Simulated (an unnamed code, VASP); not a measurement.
**Si4C5 in VASP and in the unnamed code**

```
C Si
1.0
     3.09201    0.00000    0.00000
    -1.54601    2.67776    0.00000
     0.00000    0.00000   25.23371
C Si
5 4
Direct
  0.33333 0.66667 0.15852
  0.66667 0.33333 0.25905
  0.33333 0.66667 0.36079
  0.66667 0.33333 0.46236
  0.33333 0.66667 0.62867
  0.66667 0.33333 0.18348
  0.33333 0.66667 0.28401
  0.66667 0.33333 0.38429
  0.33333 0.66667 0.48482
```

Alike in both runs: task single point; functional PBE; k mesh 9 × 9 × 1; occupations gaussian, width 0.05 eV; collinear spin.

|  | VASP | unnamed code |
| --- | --- | --- |
| version | VASP 6.6.1 | unnamed code |
| potentials or method | VASP PAW PBE potentials, release 64 (C, Si) | scalar-relativistic, plane waves, PAW |
| plane-wave cutoff (eV) | 640 | 420 |
| valence electrons in the cell | 36 | 36 |

|  | VASP | unnamed code | unnamed code less VASP |
| --- | --- | --- | --- |
| gap on the k mesh at the Fermi level (eV) | none | none | - |
| rms of the force components (eV/Å) | 0.787 | 0.807 | +0.0200 |
| net moment per atom (μB) | 0.06 | 0.07 | +0.010 |
| size of the moment on the site where the two differ most (μB) | 0.00 | 0.40 | +0.400 |

Site moments also hang on the region over which each program counts them. A gap of «none» marks a metal or a gap that the smearing closes. The unnamed code's warnings: vacuum below fermi.

Time and hardware:

|  | VASP | unnamed code |
| --- | --- | --- |
| wall time | not given | 50 s |
| run on | 4 cores (one MPI rank each) | 1 thread |
| processor | Intel Xeon Platinum 8375C (Ice Lake) | Intel Xeon Platinum 8488C (Sapphire Rapids) |
| launch command | `mpirun -np 4 vasp_std > vasp.out` | `dft run input.yaml --threads 1 --pin off --max-ram 3072MiB --backend cpu --events-out ev --progress --plain --runs-dir out` |

Each run was timed once on a host shared with other jobs, which can slow it. A run may also have computed things that aren't shown. The unnamed code was a development build.
